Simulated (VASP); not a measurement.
# Sc12H (a cell with a defect) in VASP: notebook

The runs below take Sc12H (a cell with a defect) through single point, with PBE.

Everything below comes from runs of VASP 6.6.1. Logs are shortened: lines on timing, memory, paths and dates and some standing lists are left out, and cuts for length are marked.

## Step 1: The cell of the first run

The cell holds a defect, 13 atoms: a = 6.620 Å, b = 9.930 Å, c = 5.276 Å, α = 90.00°, β = 90.00°, γ = 120.00°.

## Step 2: Single point, PBE

INCAR

```
SYSTEM = Sc12H
PREC = Accurate ; ENCUT = 520
EDIFF = 1E-6 ; ISMEAR = 0
SIGMA = 0.05 ; LREAL = .FALSE.
LASPH = .TRUE. ; NELM = 60
ALGO = Normal ; ISIF = 2
LWAVE = .FALSE. ; LCHARG = .FALSE.
GGA = PE ; NBANDS = 78
```

KPOINTS

```
regular mesh
0
G
  3 2 3
  0 0 0
```

POSCAR

```
Sc12H
1.0
    6.6200000000      0.0000000000      0.0000000000
   -4.9650000000      8.5996320000      0.0000000000
    0.0000000000      0.0000000000      5.2761400000
Sc H
12 1
Direct
   -0.0000433736      0.0007071233     -0.0053565675
    0.1667486264      0.2222736973      0.4913232022
   -0.0003416286      0.3332798427     -0.0056366965
    0.1648265705      0.5540442893      0.5034712877
   -0.0012715612      0.6660687341      0.0061990394
    0.1663032902      0.8897121412      0.5024188138
    0.5012020434      0.0009809722      0.0042299863
    0.6668376009      0.2222767207      0.4981647568
    0.4991157114      0.3323937582     -0.0040317353
    0.6663217425      0.5553635318      0.5046928247
    0.4987392147      0.6669141191      0.0057678530
    0.6703182233      0.8897570268      0.5001593968
    0.3305273145      0.7779874767      0.8340398473
```

Potentials or basis: VASP PAW PBE potentials, release 64 (Sc_sv, H).

Command:

```console
$ cat potpaw_PBE.64/Sc_sv/POTCAR potpaw_PBE.64/H/POTCAR > POTCAR
$ mpirun -np 1 vasp_std > vasp.out
```

OUTCAR:

```text
SYSTEM = Sc12H
   PREC = Accurate
   ENCUT = 520
   EDIFF = 1E-6
   ISMEAR = 0
   LREAL = .FALSE.
   LASPH = .TRUE.
   NELM = 60
   ISIF = 2
   GGA = PE

 ion  position               nearest neighbor table
   1  1.000  0.001  0.995-  12 3.22   6 3.22   2 3.24   2 3.27  12 3.27   6 3.29   9 3.30   3 3.30
                             7 3.30  11 3.32   7 3.32   5 3.32
   2  0.167  0.222  0.491-   9 3.23   1 3.24   3 3.25   1 3.27   3 3.27   9 3.27  12 3.29   6 3.30
                             4 3.30  10 3.31   8 3.31   8 3.31
   3  1.000  0.333  0.994-   4 3.21   8 3.24   2 3.25   2 3.27   8 3.27   4 3.29   7 3.30   1 3.30
                             5 3.31  11 3.31   9 3.31   9 3.31
   4  0.165  0.554  0.503-   3 3.21   5 3.25  11 3.25  11 3.27   5 3.27   3 3.29   8 3.30   2 3.30
                            10 3.31  10 3.31   6 3.33  12 3.34
   5  0.999  0.666  0.006-  13 2.11  10 3.25   4 3.25   6 3.25  10 3.26   4 3.27   6 3.28  11 3.31
                             3 3.31   9 3.31  11 3.31   1 3.32   7 3.33
   6  0.166  0.890  0.502-   1 3.22   5 3.25   7 3.26   7 3.27   5 3.28  12 3.28   1 3.29   2 3.30
                             8 3.31  10 3.32   4 3.33  12 3.34
   7  0.501  0.001  0.004-  13 2.12   8 3.23  12 3.25   6 3.26   6 3.27   8 3.28  12 3.28   9 3.30
                             3 3.30   1 3.30  11 3.31   1 3.32   5 3.33
   8  0.667  0.222  0.498-   7 3.23   3 3.24   9 3.25   9 3.27   3 3.27   7 3.28   4 3.30   6 3.31
                            10 3.31   2 3.31   2 3.31  12 3.31
   9  0.499  0.332  0.996-  10 3.22   2 3.23   8 3.25   8 3.27   2 3.27   7 3.30  10 3.30   1 3.30
                             3 3.31   3 3.31   5 3.31  11 3.32
  10  0.666  0.555  0.505-   9 3.22   5 3.25  11 3.26   5 3.26  11 3.27   9 3.30   4 3.31  12 3.31
                             2 3.31   8 3.31   4 3.31   6 3.32
  11  0.499  0.667  0.006-  13 2.12  12 3.24   4 3.25  10 3.26  10 3.27   4 3.27  12 3.28   5 3.31
                             3 3.31   7 3.31   5 3.31   1 3.32   9 3.32
  12  0.670  0.890  0.500-   1 3.22  11 3.24   7 3.25   1 3.27   6 3.28   7 3.28  11 3.28   2 3.29
                            10 3.31   8 3.31   6 3.34   4 3.34
  13  0.331  0.778  0.834-   5 2.11   7 2.12  11 2.12

  LATTYP: Found a simple monoclinic cell.
 ALAT       =     6.6200000000
 B/A-ratio  =     0.7970000000
 C/A-ratio  =     1.3228756170
 COS(beta)  =    -0.1889822420

  Lattice vectors:

 A1 = (   6.6200000000,   0.0000000000,   0.0000000000)
 A2 = (   0.0000000000,   0.0000000000,   5.2761400000)
 A3 = (  -1.6550000000,  -8.5996320000,   0.0000000000)

Analysis of symmetry for initial positions (statically):
=====================================================================
 Subroutine PRICEL returns:
 Original cell was already a primitive cell.

 Routine SETGRP: Setting up the symmetry group for a
 simple monoclinic supercell.

 Subroutine GETGRP returns: Found  1 space group operations
 (whereof  1 operations were pure point group operations)
 out of a pool of  4 trial point group operations.

The static configuration has the point symmetry C_1 .

Analysis of symmetry for dynamics (positions and initial velocities):
=====================================================================
 Subroutine PRICEL returns:
 Original cell was already a primitive cell.

 Routine SETGRP: Setting up the symmetry group for a
 simple monoclinic supercell.

 Subroutine GETGRP returns: Found  1 space group operations
 (whereof  1 operations were pure point group operations)
 out of a pool of  4 trial point group operations.

The dynamic configuration has the point symmetry C_1 .

 Subroutine INISYM returns: Found  1 space group operations
 (whereof  1 operations are pure point group operations),
 and found     1 'primitive' translations

----------------------------------------------------------------------------------------

                                     Primitive cell

  volume of cell :     300.3683

  direct lattice vectors                    reciprocal lattice vectors
     6.620000000  0.000000000  0.000000000     0.151057402  0.087213034  0.000000000
    -4.965000000  8.599632000  0.000000000     0.000000000  0.116284046  0.000000000
     0.000000000  0.000000000  5.276140000     0.000000000  0.000000000  0.189532499

  length of vectors
     6.620000000  9.929999775  5.276140000     0.174426065  0.116284046  0.189532499

  position of ions in fractional coordinates (direct lattice)
     0.999956626  0.000707123  0.994643432
     0.166748626  0.222273697  0.491323202
     0.999658371  0.333279843  0.994363304
     0.164826570  0.554044289  0.503471288
     0.998728439  0.666068734  0.006199039
     0.166303290  0.889712141  0.502418814
     0.501202043  0.000980972  0.004229986
     0.666837601  0.222276721  0.498164757
     0.499115711  0.332393758  0.995968265
     0.666321743  0.555363532  0.504692825
     0.498739215  0.666914119  0.005767853
[... 36 lines left out ...]

  Shift w.r.t. Gamma in fractional coordinates (k-lattice)
     0.000000000  0.000000000  0.000000000

 -----------------------------------------------------------------------------
|                                                                             |
|           W    W    AA    RRRRR   N    N  II  N    N   GGGG   !!!           |
|           W    W   A  A   R    R  NN   N  II  NN   N  G    G  !!!           |
|           W    W  A    A  R    R  N N  N  II  N N  N  G       !!!           |
|           W WW W  AAAAAA  RRRRR   N  N N  II  N  N N  G  GGG   !            |
|           WW  WW  A    A  R   R   N   NN  II  N   NN  G    G                |
|           W    W  A    A  R    R  N    N  II  N    N   GGGG   !!!           |
|                                                                             |
|     Your reciprocal lattice and k-lattice belong to different lattice       |
|     classes:                                                                |
|                                                                             |
|        The reciprocal lattice is simple monoclinic,                         |
|        whereas your k-lattice is hexagonal.                                 |
|                                                                             |
|     Results are often still useful ...                                      |
|                                                                             |
 -----------------------------------------------------------------------------

 Subroutine IBZKPT returns following result:
 ===========================================

 Found     10 irreducible k-points:

 Following reciprocal coordinates:
            Coordinates               Weight
  0.000000  0.000000  0.000000      1.000000
  0.333333  0.000000  0.000000      2.000000
  0.000000  0.500000  0.000000      1.000000
  0.333333  0.500000  0.000000      2.000000
  0.000000  0.000000  0.333333      2.000000
  0.333333  0.000000  0.333333      2.000000
 -0.333333 -0.000000  0.333333      2.000000
  0.000000  0.500000  0.333333      2.000000
  0.333333  0.500000  0.333333      2.000000
 -0.333333  0.500000  0.333333      2.000000
   k-points           NKPTS =     10   k-points in BZ     NKDIM =     10   number of bands    NBANDS=     78
   number of dos      NEDOS =    301   number of ions     NIONS =     13
   total plane-waves  NPLWV = 160000
   dimension x,y,z NGX =    50 NGY =   80 NGZ =   40
   dimension x,y,z NGXF=   100 NGYF=  160 NGZF=   80
   ions per type =              12   1
   NGX,Y,Z   is equivalent  to a cutoff of  12.56, 13.39, 12.60 a.u.
   NGXF,Y,Z  is equivalent  to a cutoff of  25.11, 26.79, 25.21 a.u.
 SYSTEM =  Sc12H
   PREC   = accura    normal or accurate (medium, high low for compatibility)
   ISTART =      0    job   : 0-new  1-cont  2-samecut
   ICHARG =      2    charge: 1-file 2-atom 10-const
   ISPIN  =      1    spin polarized calculation?
   LNONCOLLINEAR =      F non collinear calculations
   LSORBIT =      F    spin-orbit coupling
   LASPH  =      T    aspherical Exc in radial PAW
   ENCUT  =  520.0 eV  38.22 Ry    6.18 a.u.  12.31 18.46  9.81*2*pi/ulx,y,z
   NELM   =     60;   NELMIN=  2; NELMDL= -5     # of ELM steps
   EDIFF  = 0.1E-05   stopping-criterion for ELM
   LREAL  =      F    real-space projection
   EDIFFG = 0.1E-04   stopping-criterion for IOM
   NSW    =      0    number of steps for IOM
   IBRION =     -1    ionic relax: 0-MD 1-quasi-New 2-CG
   NFREE  =      0    steps in history (QN), initial steepest desc. (CG)
   ISIF   =      2    stress and relaxation
   ISYM   =      2    0-nonsym 1-usesym 2-fastsym
   POTIM  = 0.5000    time-step for ionic-motion
   TEBEG  =    0.0;   TEEND  =   0.0 temperature during run
   PSTRESS=    0.0 pullay stress
   NELECT =     133.0000    total number of electrons
   NUPDOWN=      -1.0000    fix difference up-down
   EMIN   =  10.00;   EMAX   =-10.00  energy-range for DOS
   EFERMI =   0.00;   METHOD = LEGACY
   ISMEAR =     0;   SIGMA  =   0.05  broadening in eV -4-tet -1-fermi 0-gaus
   EFERMI_NEDOS =   21; number of points for ismear=-14 and -15
   IALGO  =     38    algorithm
   IMIX   =      4    mixing-type and parameters
     AMIX     =   0.40;   BMIX     =  1.00
     AMIX_MAG =   1.60;   BMIX_MAG =  1.00
  volume/ion in A,a.u.               =      23.11       155.92
  Fermi-wavevector in a.u.,A,eV,Ry     =   1.247788  2.357977 21.183915  1.556974
  Thomas-Fermi vector in A             =   2.381904
   LORBIT       =      0    0 simple, 1 ext, 2 COOP (PROOUT), +10 PAW based schemes
   GGA     = PE    functional components
   LHFCALC =     F    Hartree Fock is set to
   AEXX    =    0.0000 exact exchange contribution
   IVDW    =     0    specifies the selected vdW correction
   LEPSILON=     F    determine dielectric tensor
   LRPA    =     F    only Hartree local field effects (RPA)
 non-spin polarized calculation
 Gauss-broadening in eV      SIGMA  =   0.05
  energy-cutoff  :      520.00
  volume of cell :      300.37
 maximum number of plane-waves:      8103
 NGX is ok and might be reduce to    50

 number of electron     132.9999994 magnetization

 Free energy of the ion-electron system (eV)
  ---------------------------------------------------
  ext. energy  EPLUGINS =         0.00000000
  ---------------------------------------------------
  free energy    TOTEN  =       -78.86027462 eV

  energy without entropy =      -78.82121267  energy(sigma->0) =      -78.84074364

 E-fermi :   3.6468     XC(G=0):  -9.8593

 val. band max:        3.6312922344   @ k =   0.3333   0.5000   0.0000
 cond. band min:       3.6500583171   @ k =  -0.3333  -0.0000   0.3333
 fundamental gap:      0.0187660827
 Fermi energy:         3.6468307992

 k-point     1 :       0.0000    0.0000    0.0000
  band No.  band energies     occupation
      1     -45.8275      2.00000
      2     -45.8065      2.00000
      3     -45.7991      2.00000
      4     -45.7578      2.00000
      5     -45.7322      2.00000
      6     -45.7201      2.00000
[... 799 lines left out ...]
     77       4.5978      0.00000
     78       4.6531      0.00000

------------------------ aborting loop because EDIFF is reached ----------------------------------------

  FORCE on cell =-STRESS in cart. coord.  units (eV):
  Direction    XX          YY          ZZ          XY          YZ          ZX
  --------------------------------------------------------------------------------------
  -------------------------------------------------------------------------------------
  Total       -0.7958071     -0.8796132     -2.4142030      0.1492868      0.0408347      0.0255012
  in kB       -4.2448682     -4.6918936    -12.8774599      0.7963020      0.2178140      0.1360246
  external PRESSURE =      -7.2714072 kB  Pullay stress =       0.0000000 kB

 VOLUME and BASIS-vectors are now :
 -----------------------------------------------------------------------------
  energy-cutoff  :      520.00
  volume of cell :      300.37
      direct lattice vectors                 reciprocal lattice vectors
     6.620000000  0.000000000  0.000000000     0.151057402  0.087213034  0.000000000
    -4.965000000  8.599632000  0.000000000     0.000000000  0.116284046  0.000000000
     0.000000000  0.000000000  5.276140000     0.000000000  0.000000000  0.189532499

 POSITION                                       TOTAL-FORCE (eV/Angst)
 -----------------------------------------------------------------------------------
      6.61620      0.00608      5.24788         0.003900     -0.012081      0.043859
      0.00029      1.91147      2.59229        -0.012475     -0.009067      0.035191
      4.96300      2.86608      5.24640         0.004170      0.016454      0.042474
     -1.65968      4.76458      2.65638        -0.003337      0.038448      0.079435
      3.30455      5.72795      0.03271         0.005867      0.003317      0.073632
     -3.31649      7.65120      2.65083         0.029315     -0.016792      0.058260
      3.31309      0.00844      0.02232         0.000957     -0.021886      0.060766
      3.31086      1.91150      2.62839         0.002758     -0.004930      0.053622
      1.65381      2.85846      5.25487         0.000737      0.010381      0.049583
      1.65367      4.77592      2.66283         0.000235      0.005588      0.068750
     -0.00958      5.73522      0.03043         0.002702     -0.001801      0.073495
      0.01986      7.65158      2.63891        -0.046004     -0.004784      0.091018
     -1.67462      6.69041      4.40051         0.011176     -0.002847     -0.730085
 -----------------------------------------------------------------------------------
    total drift:                               -0.000228     -0.000530     -0.000511

  FREE ENERGIE OF THE ION-ELECTRON SYSTEM (eV)
  ---------------------------------------------------
  free  energy   TOTEN  =       -78.8602746155 eV

  energy  without entropy=      -78.8212126734  energy(sigma->0) =      -78.84074364
```

It took 13 min on 1 thread of AMD EPYC 7R43 (Zen 3), shared host; peak memory 0.43 GiB.

Results:

```yaml
Free_energy: -78.8603 eV
Pressure: -0.7 GPa
Largest_force: 0.730 eV/Å
Band_gap_on_the_k_mesh: zero (an odd number of electrons rules out a gap without spin polarisation)
```

Forces in eV/Å, atoms in the order of the input:
```
Sc   0.004 -0.012  0.044
Sc  -0.012 -0.009  0.035
Sc   0.004  0.016  0.042
Sc  -0.003  0.038  0.079
Sc   0.006  0.003  0.074
Sc   0.029 -0.017  0.058
Sc   0.001 -0.022  0.061
Sc   0.003 -0.005  0.054
Sc   0.001  0.010  0.050
Sc   0.000  0.006  0.069
Sc   0.003 -0.002  0.073
Sc  -0.046 -0.005  0.091
H    0.011 -0.003 -0.730
```

Caveat: the k points lie up to 0.40 Å⁻¹ apart, too coarse for converged energies and pressures of a metal.

## Step 3: Single point, PBE

INCAR

```
PREC = Accurate ; ENCUT = 520
EDIFF = 1E-6 ; ISMEAR = 0
SIGMA = 0.05 ; LREAL = False
LASPH = True ; NELM = 80
ALGO = Normal ; ISIF = 2
LWAVE = False ; LCHARG = True
GGA = PE ; LELF = True
LVHAR = True ; NBANDS = 78
```

KPOINTS

```
regular mesh
0
Gamma
  3 2 3
```

POSCAR

```
Sc12H
1.0
    6.6200000000      0.0000000000      0.0000000000
   -4.9650000000      8.5996320000      0.0000000000
    0.0000000000      0.0000000000      5.2761400000
Sc H
12 1
Direct
   -0.0000530457      0.0011806319      0.0033147339
    0.1662563398      0.2220813635      0.5060813398
   -0.0015644701      0.3319347851      0.0037360646
    0.1616695618      0.5501567974      0.4996006550
   -0.0037157697      0.6652085810     -0.0050519888
    0.1640751455      0.8904212413      0.4993804183
    0.5020271700      0.0022247464     -0.0041443176
    0.6662419953      0.2221129927      0.5009182850
    0.4978273372      0.3315879098      0.0027580769
    0.6660285825      0.5552932963      0.4963289450
    0.4986952910      0.6662424625     -0.0044729670
    0.6724594958      0.8899016842      0.5008053236
    0.3311210029      0.7785387793      1.0834331538
```

Potentials or basis: VASP PAW PBE potentials, release 64 (Sc_sv, H).

Command:

```console
$ cat potpaw_PBE.64/Sc_sv/POTCAR potpaw_PBE.64/H/POTCAR > POTCAR
$ mpirun -np 1 vasp_std > vasp.out
```

It took 8.3 min on 1 thread of Intel Xeon Platinum 8259CL at 2.50GHz (Skylake/Cascade Lake), shared host; peak memory 0.47 GiB.

It converged, with:

| Item | Value |
| --- | --- |
| Free energy | -78.5082 eV |
| Pressure | -0.2 GPa |
| Largest force | 0.718 eV/Å |
| Band gap on the k mesh | zero (an odd number of electrons rules out a gap without spin polarisation) |

Forces on the atoms (eV/Å):
```
Sc   0.003 -0.009 -0.029
Sc  -0.011 -0.010 -0.002
Sc   0.004  0.011 -0.025
Sc  -0.004  0.011 -0.064
Sc  -0.015 -0.018 -0.101
Sc   0.009  0.004 -0.045
Sc   0.006  0.014 -0.098
Sc   0.002 -0.008 -0.053
Sc  -0.001  0.008 -0.034
Sc   0.000  0.003 -0.094
Sc   0.033 -0.023 -0.110
Sc  -0.023  0.013 -0.062
H   -0.004  0.003  0.718
```

Stress tensor (GPa, compression positive):
```
 0.15  0.08 -0.02
 0.08  0.24 -0.05
-0.02 -0.05 -1.02
```

Levels at points of the mesh, in eV from the Fermi level:
```
           k point  band 64  band 65  band 66  band 67  band 68  band 69
(0.00, 0.00, 0.00)    -0.50    -0.48    -0.32    -0.30    -0.29    -0.02
(0.00, 0.50, 0.00)    -0.55    -0.34    -0.31    -0.30    -0.28    -0.03
```

Caveat: the k points lie up to 0.40 Å⁻¹ apart, too coarse for converged energies and pressures of a metal.

## Step 4: Single point, PBE

INCAR

```
PREC = Accurate
ENCUT = 520
EDIFF = 1E-6
ISMEAR = 0
SIGMA = 0.05
LREAL = False
LASPH = True
NELM = 80
ALGO = Normal
ISIF = 2
LWAVE = False
LCHARG = False
GGA = PE
NBANDS = 78
```

KPOINTS is that of step 3.

POSCAR

```
Sc12H
1.0
    6.6200000000      0.0000000000      0.0000000000
   -4.9650000000      8.5996320000      0.0000000000
    0.0000000000      0.0000000000      5.2761400000
Sc H
12 1
Direct
   -0.0009098233      0.0001593091      0.0054012972
    0.1660179923      0.2218680985      0.5085050814
   -0.0012122811      0.3327804027      0.0055176701
    0.1640528027      0.5536055496      0.4965313657
   -0.0020404587      0.6655281296     -0.0063489597
    0.1653707739      0.8892442142      0.4979716232
    0.5003746318      0.0005089753     -0.0043884355
    0.6659864989      0.2217042543      0.5016417305
    0.4983109943      0.3319236218      0.0038459935
    0.6655130331      0.5548288578      0.4952074812
    0.4978407063      0.6663982831     -0.0057053073
    0.6692726485      0.8891568849      0.4997816586
    0.3297530906      0.7775539698      1.1671415088
```

Command:

```console
$ cat potpaw_PBE.64/Sc_sv/POTCAR potpaw_PBE.64/H/POTCAR > POTCAR
$ mpirun -np 1 vasp_std > vasp.out
```

It took 8.9 min on 1 thread of Intel Xeon Platinum 8259CL at 2.50GHz (Skylake/Cascade Lake), shared host; peak memory 0.47 GiB.

Results (log left out):

```
Free energy            : -78.8650 eV
Pressure               : -0.7 GPa
Largest force          : 0.723 eV/Å
Band gap on the k mesh : zero (an odd number of electrons rules out a gap without spin polarisation)
```

Forces in eV/Å, atoms in the order of the input:
```
Sc   0.002 -0.010 -0.044
Sc  -0.014 -0.013 -0.033
Sc   0.005  0.017 -0.042
Sc  -0.004  0.038 -0.081
Sc   0.005  0.007 -0.066
Sc   0.033 -0.019 -0.068
Sc   0.000 -0.026 -0.054
Sc   0.002 -0.002 -0.052
Sc   0.001  0.008 -0.049
Sc   0.000  0.007 -0.067
Sc   0.004 -0.002 -0.074
Sc  -0.047 -0.002 -0.091
H    0.013 -0.004  0.723
```

Stress tensor (GPa, compression positive):
```
-0.43  0.08 -0.02
 0.08 -0.48 -0.02
-0.02 -0.02 -1.29
```

Levels at points of the mesh, in eV from the Fermi level:
```tsv
k point	band 63	band 64	band 65	band 66	band 67	band 68	band 69	band 70
(0.00, 0.00, 0.00)	-0.54	-0.50	-0.47	-0.32	-0.30	-0.29	0.02	0.08
(0.00, 0.50, 0.00)	-0.55	-0.54	-0.34	-0.31	-0.30	-0.29	-0.05	0.04
```

Caveat: the k points lie up to 0.40 Å⁻¹ apart, too coarse for converged energies and pressures of a metal.

## Step 5: Summary

```tsv
cell	gap on the mesh (eV)	pressure (GPa)	largest force (eV/Å)
as given, atomic positions A	none	-0.7	0.73
as given, atomic positions B	none	-0.2	0.72
as given, atomic positions C	none	-0.7	0.72
```

Alike in all rows: task single point; level PBE; potentials or basis VASP PAW PBE potentials, release 64 (Sc_sv, H); no spin polarisation; k mesh 3 × 2 × 3; cutoff (eV) 520; smearing gaussian 0.05 eV.

Caveats: all runs use coarse meshes.

Total energies depend on the potentials used, so only differences within one code and one set of settings carry meaning.
